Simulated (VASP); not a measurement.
Input of a VASP 6.6.1 run:

POSCAR

```
VOs
1.0
    2.9912234401      0.0000000000      0.0000000000
    0.0000000000      2.9912234401      0.0000000000
    0.0000000000      0.0000000000      2.9912234401
V Os
1 1
Direct
    0.0000000000      0.0000000000      0.0000000000
    0.5000000000      0.5000000000      0.5000000000
```

File INCAR.step1:

```
SYSTEM = VOs
PREC = Accurate
ENCUT = 520
ISMEAR = 1
SIGMA = 0.1
LREAL = .FALSE.
LASPH = .TRUE.
NELM = 150
ISPIN = 2
MAGMOM = 2 0
LMAXMIX = 4
NBANDS = 22
GGA = PE
ALGO = Normal
EDIFF = 1E-4
LWAVE = .TRUE.
LCHARG = .FALSE.
```

The input INCAR.step2:

```
SYSTEM = VOs
PREC = Accurate
ENCUT = 520
EDIFF = 1E-6
ISMEAR = 1
SIGMA = 0.1
LREAL = .FALSE.
LASPH = .TRUE.
NELM = 150
ALGO = Normal
ISIF = 2
LWAVE = .FALSE.
LCHARG = .FALSE.
ISPIN = 2
MAGMOM = 2 0
LORBIT = 11
LMAXMIX = 4
METAGGA = R2SCAN
LMIXTAU = .TRUE.
NBANDS = 22
ISTART = 1
```

The input KPOINTS:

```
Automatic mesh
0
G
  8 8 8
  0 0 0
```

Potentials or basis: VASP PAW PBE potentials, release 64 (V_sv, Os).

The run is started by

```console
$ cat potpaw_PBE.64/V_sv/POTCAR potpaw_PBE.64/Os/POTCAR > POTCAR
$ cp INCAR.step1 INCAR
$ mpirun -np 1 vasp_std > vasp.out
$ cp INCAR.step2 INCAR
$ mpirun -np 1 vasp_std > vasp.out
```

Predict the pressure.

4.5 GPa.

What does it give for the net moment?

0.00 μB per cell.

Caveat: the cell stands under pressure; the moments typed at the start vanished in this run; the PAW data sets were made with another functional, which shifts forces and pressure a little.

Cost: the r2SCAN single point behind this (2 atoms in its input) took 1.9 min of wall time on one MPI rank of Intel Xeon 6975P-C (Granite Rapids). The host was shared with other jobs.
